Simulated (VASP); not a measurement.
# Ni3O: relaxation of cell and atoms with PBE

Crystal: Ni3O.

```
Ni O
1.0
     3.29873    0.00000    0.00000
     0.00000    3.29873    0.00000
     0.00000    0.00000    3.29873
Ni O
3 1
Direct
  0.00000 0.50000 0.50000
  0.50000 0.00000 0.50000
  0.50000 0.50000 0.00000
  0.00000 0.00000 0.00000
```

```yaml
Program: VASP 6.6.1
Task: relaxation of cell and atoms
Functional: PBE
Potentials_or_basis: VASP PAW PBE potentials, release 64 (Ni, O)
Cutoff: 600 eV
k_mesh: 6 × 6 × 6
Occupations: gaussian, width 0.1 eV
Spin: collinear spin, ferromagnetic start
Starting_moments: "[0.93, 0.93, 0.93, 0.28] μB"
Dipole_correction: no
Further_INCAR_settings: ALGO = Normal; EDIFF = 1e-06; IBRION = 2; EDIFFG = -0.04; NSW = 90; ISIF = 3
```

| Item | Value |
| --- | --- |
| Relaxed volume | 10.57 Å³/atom |
| Relaxed cell | a = 3.483 Å, b = 3.483 Å, c = 3.483 Å, α = 90.00°, β = 90.00°, γ = 90.00° |
| Space group after relaxing (to 0.1 Å) | Pm-3m (No. 221) |
| Energy gained by relaxing | 163.7 meV/atom |
| Ionic steps | 3 |
| Pressure after relaxing | -0.3 GPa |
| Net moment | -2.94 μB per cell |
| Site moments | Ni -0.89; O -0.29 μB |
| Valence electrons inside the program's atomic spheres | Ni 9.16; O 4.76 |

The path:
| step | energy change (eV) | largest force (eV/Å) | pressure (GPa) | volume (Å³) |
| --- | --- | --- | --- | --- |
| 1 | 0.0000 | 0.0000 | 38.72 | 35.90 |
| 2 | -0.2953 | 0.0000 | -16.30 | 48.38 |
| 3 | -0.6549 | 0.0000 | -0.30 | 42.27 |

Final structure:
```
CELL_PARAMETERS angstrom
3.48347 0.00000 0.00000
0.00000 3.48347 0.00000
0.00000 0.00000 3.48347
ATOMIC_POSITIONS crystal
Ni 0.00000 0.50000 0.50000
Ni 0.50000 0.00000 0.50000
Ni 0.50000 0.50000 0.00000
O 0.00000 0.00000 0.00000
```

Levels at points of the mesh, in eV from the Fermi level:
Spin up:
| k point | band 12 | band 13 | band 14 | band 15 | band 16 | band 17 | band 18 | band 19 | band 20 | band 21 |
| --- | --- | --- | --- | --- | --- | --- | --- | --- | --- | --- |
| (0.00, 0.00, 0.00) | -0.56 | -0.56 | -0.56 | -0.12 | -0.12 | 0.48 | 0.71 | 0.71 | 0.71 | 6.30 |
| (0.50, 0.00, 0.00) | -0.92 | -0.92 | -0.89 | -0.80 | -0.39 | -0.03 | 0.19 | 0.19 | 0.71 | 1.78 |
| (0.50, 0.50, 0.00) | -0.94 | -0.89 | -0.77 | -0.32 | -0.26 | -0.16 | 0.24 | 0.24 | 0.43 | 3.49 |
| (0.50, 0.50, 0.50) | -0.81 | -0.81 | -0.81 | -0.34 | -0.23 | -0.23 | 0.51 | 0.51 | 0.51 | 5.67 |
Spin down:
| k point | band 18 | band 19 | band 20 | band 21 | band 22 | band 23 |
| --- | --- | --- | --- | --- | --- | --- |
| (0.00, 0.00, 0.00) | -0.43 | -0.43 | -0.43 | 6.17 | 6.17 | 6.17 |
| (0.50, 0.00, 0.00) | -0.75 | -0.75 | -0.43 | 1.22 | 7.23 | 7.23 |
| (0.50, 0.50, 0.00) | -0.65 | -0.65 | -0.46 | 3.40 | 4.21 | 4.21 |
| (0.50, 0.50, 0.50) | -0.57 | -0.57 | -0.31 | 5.13 | 5.13 | 5.13 |

It took 2.1 min on 1 thread of Intel Xeon 8481C, with other jobs on the host, peak memory 0.19 GiB.

Caveat: the volume moved by over 15 % at a fixed basis, so the end points are rough. With open d or f shells a metallic result of PBE can be an artefact of self-interaction; +U or a hybrid may open a gap.
